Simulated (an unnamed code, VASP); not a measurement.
Si2W: VASP beside the unnamed code

```
Si W
1.0
     4.47335    0.00000    0.00000
    -2.23667    3.87403    0.00000
     0.00000    0.00000    6.79859
Si W
6 3
Direct
  0.85727 0.71453 0.50000
  0.14273 0.85727 0.83333
  0.71453 0.85727 0.16667
  0.14273 0.28547 0.50000
  0.85727 0.14273 0.83333
  0.28547 0.14273 0.16667
  0.00000 0.50000 0.16667
  0.50000 0.50000 0.83333
  0.50000 0.00000 0.50000
```

Alike in both runs: task single point; functional LDA; k mesh 9 × 9 × 6; occupations gaussian, width 0.03 eV; no spin polarisation.

|  | VASP | unnamed code |
| --- | --- | --- |
| version | VASP 6.6.1 | unnamed code |
| potentials or method | VASP PAW LDA potentials, release 64 (Si, W_sv), cutoff 520 eV | scalar-relativistic, plane waves, PAW |
| valence electrons in the cell | 66 | 66 |

```tsv
	VASP	unnamed code	unnamed code less VASP
gap on the k mesh at the Fermi level (eV)	none	none	-
pressure (GPa)	6.5	5.8	-0.68
traceless stress, the component that is largest in VASP (GPa)	-15.10	-14.94	+0.159
rms of the force components (eV/Å)	2.006	2.007	+0.0011
```

LDA's correlation is that of Perdew and Zunger in VASP and of Perdew and Wang (1992) in the unnamed code. Atom by atom the forces differ by 0.001 eV/Å (rms over components). A gap of «none» marks a metal or a gap that the smearing closes.

Neither program's run includes spin-orbit coupling.

How long it took:

|  | VASP | unnamed code |
| --- | --- | --- |
| wall time | not given | 15 s |
| run on | 1 core | 4 threads |
| processor | Intel Xeon 6975P-C | Arm Neoverse N1 |
| launch command | `mpirun -np 1 vasp_std > vasp.out` | `dft run input.yaml --threads 4 --pin off --max-ram 8192MiB --backend cpu --events-out ev --progress --plain --runs-dir out` |

Each run was timed once on a host shared with other jobs, which can slow it. A time includes anything else that the run computed. The unnamed code was a development build. These times show the scale of the cost.
